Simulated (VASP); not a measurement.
Input of a VASP 6.6.1 run:

File INCAR:

```
  ALGO = Normal
  EDIFF = 1E-6
  ENCUT = 700
  GGA_COMPAT = F
  ISIF = 2
  ISMEAR = 0
  LASPH = T
  LCHARG = F
  LREAL = F
  LWAVE = F
  NBANDS = 33
  NELM = 120
  PREC = Accurate
  SIGMA = 0.05
```

Contents of KPOINTS:

```
k-points
0
Gamma
  6 6 6
```

File POSCAR:

```
KCdF3
1.0
    4.3820890200      0.0000000000      0.0000000000
    0.0000000000      4.3820890200      0.0000000000
    0.0000000000      0.0000000000      4.3820890200
K Cd F
1 1 3
Direct
    0.0000000000      0.0000000000      0.0000000000
    0.5000000000      0.5000000000      0.5000000000
    0.0456403325      0.5000000000      0.5000000000
    0.5456403325      0.0000000000      0.5000000000
    0.5456403325      0.5000000000      0.0000000000
```

Potentials or basis: VASP PAW LDA potentials, release 64 (K_sv, Cd_sv_GW, F).

Launch:

```console
$ cat potpaw_LDA.64/K_sv/POTCAR potpaw_LDA.64/Cd_sv_GW/POTCAR potpaw_LDA.64/F/POTCAR > POTCAR
$ mpirun -np 1 vasp_std > vasp.out
```

Task: Predict the largest force.

Result: 2.198 eV/Å.

Task: Predict the pressure.

Result: -2.1 GPa.

Task: Predict the band gap on the k mesh.

Result: 2.84 eV (least direct gap 4.44 eV).

Forces on the atoms (eV/Å):
```
K   -0.145  0.000  0.000
Cd   2.193  0.000  0.000
F   -2.198  0.000  0.000
F    0.075  0.000  0.000
F    0.075  0.000  0.000
```

Caveat: the cell differs from its parent crystal (all F atoms moved -0.200 Å, as atom 3 towards its neighbour atom 2 (Cd) at 2.191 Å); the stress differs along the axes, from -4 to 1 GPa; forces of over 1 eV/Å act on the atoms, so gaps and moduli don't describe the material at rest. A k mesh can miss the band edges.

Cost: the LDA single point behind this (5 atoms in its input) took 2 min of wall time on one MPI rank of AMD EPYC 7R13 (Zen 3). The host was shared with other jobs.
